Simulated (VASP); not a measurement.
# Ir4C in VASP: a series of runs

The runs below take Ir4C through relaxation of the atoms, with PBE.

Program: VASP 6.6.1. These are calculated values, not measurements. Logs are shortened: lines on timing, memory, paths and dates and some standing lists are left out, and cuts for length are marked.

## Step 1: The cell of the first run

The cell holds a slab with vacuum, 5 atoms: a = 2.737 Å, b = 3.870 Å, c = 19.460 Å, α = 90.00°, β = 90.00°, γ = 90.00°.

## Step 2: Relaxation of the atoms, PBE

File INCAR:

```
ALGO = Normal
DIPOL = 0.5 0.5 0.334
EDIFF = 1E-6
EDIFFG = -0.025
ENCUT = 520
GGA = PE
IBRION = 2
IDIPOL = 3
ISIF = 2
ISMEAR = 0
LASPH = True
LCHARG = False
LDIPOL = True
LREAL = False
LWAVE = False
NELM = 100
NSW = 36
PREC = Accurate
SIGMA = 0.1
```

File KPOINTS:

```
k-points
0
Gamma
  10 7 1
```

File POSCAR:

```
Ir4C
1.0
    2.7367600872      0.0000000000      0.0000000000
    0.0000000000      3.8703632323      0.0000000000
    0.0000000000      0.0000000000     19.4599433759
Ir C
4 1
Selective dynamics
Direct
    0.5000000000      0.5000000000      0.2055504439  F F F
    0.0000000000      0.0000000000      0.2758682253  F F F
    0.5000000000      0.5000000000      0.3454282604  F F F
    0.0000000000      0.0000000000      0.4090424737  F F F
    0.0000000000      0.5000000000      0.4349152063  F F T
```

Potentials or basis: VASP PAW PBE potentials, release 64 (Ir, C).

Run with:

```console
cat potpaw_PBE.64/Ir/POTCAR potpaw_PBE.64/C/POTCAR > POTCAR
mpirun -np 1 vasp_std > vasp.out
```

OUTCAR:

```text
EDIFF = 1E-6
   EDIFFG = -0.025
   ENCUT = 520
   GGA = PE
   IBRION = 2
   ISIF = 2
   ISMEAR = 0
   LASPH = True
   LREAL = False
   NELM = 100
   NSW = 36
   PREC = Accurate

 ion  position               nearest neighbor table
   1  0.500  0.500  0.206-   3 2.72   2 2.74   2 2.74   2 2.74   2 2.74
   2  0.000  0.000  0.276-   4 2.59   3 2.73   3 2.73   3 2.73   3 2.73   1 2.74   1 2.74   1 2.74
                             1 2.74
   3  0.500  0.500  0.345-   5 2.21   5 2.21   4 2.67   4 2.67   4 2.67   4 2.67   1 2.72   2 2.73
                             2 2.73   2 2.73   2 2.73
   4  0.000  0.000  0.409-   5 2.00   5 2.00   2 2.59   3 2.67   3 2.67   3 2.67   3 2.67
   5  0.000  0.500  0.435-   4 2.00   4 2.00   3 2.21   3 2.21

  LATTYP: Found a simple orthorhombic cell.
 ALAT       =     2.7367600872
 B/A-ratio  =     1.4142135624
 C/A-ratio  =     7.1105770166

  Lattice vectors:

 A1 = (   2.7367600872,   0.0000000000,   0.0000000000)
 A2 = (   0.0000000000,   3.8703632323,   0.0000000000)
 A3 = (   0.0000000000,   0.0000000000,  19.4599433759)

Analysis of symmetry for initial positions (statically):
=====================================================================
 Subroutine PRICEL returns:
 Original cell was already a primitive cell.

 Routine SETGRP: Setting up the symmetry group for a
 simple orthorhombic supercell.

 Subroutine GETGRP returns: Found  4 space group operations
 (whereof  4 operations were pure point group operations)
 out of a pool of  8 trial point group operations.

The static configuration has the point symmetry C_2v.

Analysis of symmetry for dynamics (positions and initial velocities):
=====================================================================
 Subroutine PRICEL returns:
 Original cell was already a primitive cell.

 Routine SETGRP: Setting up the symmetry group for a
 simple orthorhombic supercell.

 Subroutine GETGRP returns: Found  4 space group operations
 (whereof  4 operations were pure point group operations)
 out of a pool of  8 trial point group operations.

The dynamic configuration has the point symmetry C_2v.

Analysis of constrained symmetry for selective dynamics:
=====================================================================
 Subroutine PRICEL returns:
 Original cell was already a primitive cell.

 Routine SETGRP: Setting up the symmetry group for a
 simple orthorhombic supercell.

 Subroutine GETGRP returns: Found  4 space group operations
 (whereof  4 operations were pure point group operations)
 out of a pool of  8 trial point group operations.

The constrained configuration has the point symmetry C_2v.

 Subroutine INISYM returns: Found  4 space group operations
 (whereof  4 operations are pure point group operations),
 and found     1 'primitive' translations

----------------------------------------------------------------------------------------

                                     Primitive cell

  volume of cell :     206.1247

  direct lattice vectors                    reciprocal lattice vectors
     2.736760087  0.000000000  0.000000000     0.365395566  0.000000000  0.000000000
     0.000000000  3.870363232  0.000000000     0.000000000  0.258373682  0.000000000
     0.000000000  0.000000000 19.459943376     0.000000000  0.000000000  0.051387611

  length of vectors
     2.736760087  3.870363232 19.459943376     0.365395566  0.258373682  0.051387611

  position of ions in fractional coordinates (direct lattice)
     0.500000000  0.500000000  0.205550444
     0.000000000  0.000000000  0.275868225
     0.500000000  0.500000000  0.345428260
     0.000000000  0.000000000  0.409042474
     0.000000000  0.500000000  0.434915206

  ion indices of the primitive-cell ions
   primitive index   ion index
                 1           1
                 2           2
                 3           3
                 4           4
                 5           5

----------------------------------------------------------------------------------------

 KPOINTS: k-points

Automatic generation of k-mesh.
 Grid dimensions read from file:
 generate k-points for:   10    7    1

 Generating k-lattice:

  Cartesian coordinates                     Fractional coordinates (reciprocal lattice)
     0.036539557  0.000000000  0.000000000     0.100000000  0.000000000  0.000000000
     0.000000000  0.036910526  0.000000000     0.000000000  0.142857143  0.000000000
     0.000000000  0.000000000  0.051387611     0.000000000  0.000000000  1.000000000

  Length of vectors
     0.036539557  0.036910526  0.051387611

  Shift w.r.t. Gamma in fractional coordinates (k-lattice)
     0.000000000  0.000000000  0.000000000

 Subroutine IBZKPT returns following result:
 ===========================================

 Found     24 irreducible k-points:

 Following reciprocal coordinates:
            Coordinates               Weight
  0.000000  0.000000  0.000000      1.000000
  0.100000  0.000000  0.000000      2.000000
  0.200000  0.000000  0.000000      2.000000
  0.300000  0.000000  0.000000      2.000000
  0.400000  0.000000  0.000000      2.000000
  0.500000  0.000000  0.000000      1.000000
[... 16 lines left out ...]
  0.400000  0.428571  0.000000      4.000000
  0.500000  0.428571  0.000000      2.000000
   k-points           NKPTS =     24   k-points in BZ     NKDIM =     24   number of bands    NBANDS=     24
   number of dos      NEDOS =    301   number of ions     NIONS =      5
   total plane-waves  NPLWV =  90000
   dimension x,y,z NGX =    20 NGY =   30 NGZ =  150
   dimension x,y,z NGXF=    40 NGYF=   60 NGZF=  300
   ions per type =               4   1
   NGX,Y,Z   is equivalent  to a cutoff of  12.15, 12.89, 12.81 a.u.
   NGXF,Y,Z  is equivalent  to a cutoff of  24.30, 25.77, 25.63 a.u.
 SYSTEM =  unknown system
   PREC   = accura    normal or accurate (medium, high low for compatibility)
   ISTART =      0    job   : 0-new  1-cont  2-samecut
   ICHARG =      2    charge: 1-file 2-atom 10-const
   ISPIN  =      1    spin polarized calculation?
   LNONCOLLINEAR =      F non collinear calculations
   LSORBIT =      F    spin-orbit coupling
   LASPH  =      T    aspherical Exc in radial PAW
   ENCUT  =  520.0 eV  38.22 Ry    6.18 a.u.   5.09  7.20 36.18*2*pi/ulx,y,z
   NELM   =    100;   NELMIN=  2; NELMDL= -5     # of ELM steps
   EDIFF  = 0.1E-05   stopping-criterion for ELM
   LREAL  =      F    real-space projection
   EDIFFG = -.3E-01   stopping-criterion for IOM
   NSW    =     36    number of steps for IOM
   IBRION =      2    ionic relax: 0-MD 1-quasi-New 2-CG
   NFREE  =      1    steps in history (QN), initial steepest desc. (CG)
   ISIF   =      2    stress and relaxation
   ISYM   =      2    0-nonsym 1-usesym 2-fastsym
   POTIM  = 0.5000    time-step for ionic-motion
   TEBEG  =    0.0;   TEEND  =   0.0 temperature during run
   PSTRESS=    0.0 pullay stress
   NELECT =      40.0000    total number of electrons
   NUPDOWN=      -1.0000    fix difference up-down
   EMIN   =  10.00;   EMAX   =-10.00  energy-range for DOS
   EFERMI =   0.00;   METHOD = LEGACY
   ISMEAR =     0;   SIGMA  =   0.10  broadening in eV -4-tet -1-fermi 0-gaus
   EFERMI_NEDOS =   21; number of points for ismear=-14 and -15
   IALGO  =     38    algorithm
   IMIX   =      4    mixing-type and parameters
     AMIX     =   0.40;   BMIX     =  1.00
     AMIX_MAG =   1.60;   BMIX_MAG =  1.00
  volume/ion in A,a.u.               =      41.22       278.20
  Fermi-wavevector in a.u.,A,eV,Ry     =   0.947803  1.791088 12.222533  0.898331
  Thomas-Fermi vector in A             =   2.075931
   LORBIT       =      0    0 simple, 1 ext, 2 COOP (PROOUT), +10 PAW based schemes
   GGA     = PE    functional components
   LHFCALC =     F    Hartree Fock is set to
   AEXX    =    0.0000 exact exchange contribution
   IVDW    =     0    specifies the selected vdW correction
   LEPSILON=     F    determine dielectric tensor
   LRPA    =     F    only Hartree local field effects (RPA)
 conjugate gradient relaxation of ions
 non-spin polarized calculation
 Gauss-broadening in eV      SIGMA  =   0.10
  energy-cutoff  :      520.00
  volume of cell :      206.12
 maximum number of plane-waves:      5602
   NGX = 11   NGY = 15   NGZ = 73

 dipolmoment           0.000000      0.000000     -0.068506 electrons x Angstroem

--------------------------------------- Ionic step        1  -------------------------------------------

 number of electron      39.9999996 magnetization

 Free energy of the ion-electron system (eV)
  ---------------------------------------------------
  ext. energy  EPLUGINS =         0.00000000
  ---------------------------------------------------
  free energy    TOTEN  =       -39.55329763 eV

  energy without entropy =      -39.51614639  energy(sigma->0) =      -39.53472201

------------------------ aborting loop because EDIFF is reached ----------------------------------------

 vacuum level on the upper side and lower side of the slab       (xc-potential included)        -0.016        -0.411

  FORCE on cell =-STRESS in cart. coord.  units (eV):
  Direction    XX          YY          ZZ          XY          YZ          ZX
  --------------------------------------------------------------------------------------
  -------------------------------------------------------------------------------------
  Total        0.0597439     -0.9025509      2.4599073      0.0000000      0.0000000      0.0000000
  in kB        0.4643806     -7.0153969     19.1205020      0.0000000      0.0000000      0.0000000
  external PRESSURE =       4.1898286 kB  Pullay stress =       0.0000000 kB

 VOLUME and BASIS-vectors are now :
 -----------------------------------------------------------------------------
  energy-cutoff  :      520.00
  volume of cell :      206.12
      direct lattice vectors                 reciprocal lattice vectors
     2.736760087  0.000000000  0.000000000     0.365395566  0.000000000  0.000000000
     0.000000000  3.870363232  0.000000000     0.000000000  0.258373682  0.000000000
     0.000000000  0.000000000 19.459943376     0.000000000  0.000000000  0.051387611
[... 54 lines left out ...]
  energy  without entropy=      -39.5422204232  energy(sigma->0) =      -39.56163421

--------------------------------------- Ionic step        3  -------------------------------------------

 number of electron      39.9999996 magnetization

 dipolmoment           0.000000      0.000000      0.021890 electrons x Angstroem

 Free energy of the ion-electron system (eV)
  ---------------------------------------------------
  ext. energy  EPLUGINS =         0.00000000
  ---------------------------------------------------
  free energy    TOTEN  =       -39.59533263 eV

  energy without entropy =      -39.55638278  energy(sigma->0) =      -39.57585770

 E-fermi :  -0.7366     XC(G=0):  -5.2241

 val. band max:       -0.7447243076   @ k =   0.3000   0.4286   0.0000
 cond. band min:      -0.7279164794   @ k =   0.3000   0.2857   0.0000
 fundamental gap:      0.0168078282
 Fermi energy:        -0.7365950324

 k-point     1 :       0.0000    0.0000    0.0000
  band No.  band energies     occupation
      1     -14.9015      2.00000
      2      -9.8022      2.00000
      3      -8.1976      2.00000
      4      -7.5839      2.00000
      5      -6.4199      2.00000
      6      -5.9761      2.00000
[... 637 lines left out ...]
     23       1.1655      0.00000
     24       1.7935      0.00000

------------------------ aborting loop because EDIFF is reached ----------------------------------------

 vacuum level on the upper side and lower side of the slab       (xc-potential included)         0.173        -0.191

  FORCE on cell =-STRESS in cart. coord.  units (eV):
  Direction    XX          YY          ZZ          XY          YZ          ZX
  --------------------------------------------------------------------------------------
  -------------------------------------------------------------------------------------
  Total        1.1101822      1.5401911      3.5427138      0.0000000      0.0000000      0.0000000
  in kB        8.6292850     11.9716816     27.5370003      0.0000000      0.0000000      0.0000000
  external PRESSURE =      16.0459890 kB  Pullay stress =       0.0000000 kB

 VOLUME and BASIS-vectors are now :
 -----------------------------------------------------------------------------
  energy-cutoff  :      520.00
  volume of cell :      206.12
      direct lattice vectors                 reciprocal lattice vectors
     2.736760087  0.000000000  0.000000000     0.365395566  0.000000000  0.000000000
     0.000000000  3.870363232  0.000000000     0.000000000  0.258373682  0.000000000
     0.000000000  0.000000000 19.459943376     0.000000000  0.000000000  0.051387611
[... 11 lines left out ...]
  FREE ENERGIE OF THE ION-ELECTRON SYSTEM (eV)
  ---------------------------------------------------
  free  energy   TOTEN  =       -39.5953326292 eV

  energy  without entropy=      -39.5563827780  energy(sigma->0) =      -39.57585770

 reached required accuracy - stopping structural energy minimisation

 vacuum level on the upper side and lower side of the slab         4.961         4.588
```

Wall time 14 min (1 thread of Intel Xeon 8259CL, shared host); peak memory 0.33 GiB.

What came out:

| Item | Value |
| --- | --- |
| Free energy | -39.5953 eV |
| Energy gained by relaxing | 8.4 meV/atom |
| Ionic steps | 3 |
| Band gap on the k mesh | zero (bands 20 and 21 overlap by 1.08 eV) |

The path:
```tsv
step	energy change (eV)	largest force on free atoms (eV/Å)	pressure (GPa)
1	0.0000	0.8489	0.42
2	-0.0278	0.5018	0.91
3	-0.0420	0.0135	1.60
```

Final structure:
```
Ir C
1.0
     2.73676    0.00000    0.00000
     0.00000    3.87036    0.00000
     0.00000    0.00000   19.45994
Ir C
4 1
Direct
  0.50000 0.50000 0.20555
  0.00000 0.00000 0.27587
  0.50000 0.50000 0.34543
  0.00000 0.00000 0.40904
  0.00000 0.50000 0.43002
```

Caveat: spin-orbit coupling is left out, which moves the levels of the heavy elements.

## Step 3: Relaxation of the atoms, PBE

File INCAR:

```
SYSTEM = Ir4C
PREC = Accurate
ENCUT = 520
EDIFF = 1E-6
ISMEAR = 0
SIGMA = 0.1
LREAL = .False.
LASPH = .True.
NELM = 100
ALGO = Normal
ISIF = 2
LWAVE = .False.
LCHARG = .False.
LDIPOL = .True.
IDIPOL = 3
DIPOL = 0.5 0.5 0.342
GGA = PE
IBRION = 2
NSW = 36
EDIFFG = -0.025
```

File KPOINTS:

```
Automatic mesh
0
Gamma
  10 7 1
  0 0 0
```

Edit POSCAR of step 2 so:

```diff
@@ -13,2 +13,2 @@
     0.0000000000      0.0000000000      0.4090424737  F F F
-    0.0000000000      0.5000000000      0.4349152063  F F T
+    0.5000000000      0.0000000000      0.4718920617  F F T
```

Potentials or basis: VASP PAW PBE potentials, release 64 (Ir, C).

Run with:

```console
cat potpaw_PBE.64/Ir/POTCAR potpaw_PBE.64/C/POTCAR > POTCAR
mpirun -np 1 vasp_std > vasp.out
```

It took 15 min on 1 thread of Intel Xeon (Emerald Rapids), shared host; peak memory 0.36 GiB.

Results (log left out):

| Property | Result |
| --- | --- |
| Free energy | -38.8975 eV |
| Energy gained by relaxing | 12.3 meV/atom |
| Ionic steps | 2 |
| Band gap on the k mesh | zero (bands 20 and 21 overlap by 0.71 eV) |

Step by step:
| step | energy change (eV) | largest force on free atoms (eV/Å) | pressure (GPa) |
| --- | --- | --- | --- |
| 1 | 0.0000 | 1.6203 | 2.34 |
| 2 | -0.0613 | 0.0127 | 0.78 |

Final structure:
```
Ir C
1.0
     2.73676    0.00000    0.00000
     0.00000    3.87036    0.00000
     0.00000    0.00000   19.45994
Ir C
4 1
Direct
  0.50000 0.50000 0.20555
  0.00000 0.00000 0.27587
  0.50000 0.50000 0.34543
  0.00000 0.00000 0.40904
  0.50000 0.00000 0.47591
```

Levels at points of the mesh, in eV from the Fermi level:
```tsv
k point	band 16	band 17	band 18	band 19	band 20	band 21	band 22	band 23	band 24
(0.00, 0.00, 0.00)	-1.58	-1.47	-1.24	-1.16	-0.24	-0.01	0.22	1.22	1.27
(0.50, 0.00, 0.00)	-0.69	-0.26	0.05	0.18	0.51	0.80	1.15	1.87	2.33
```

Caveat: spin-orbit coupling is left out, which moves the levels of the heavy elements.
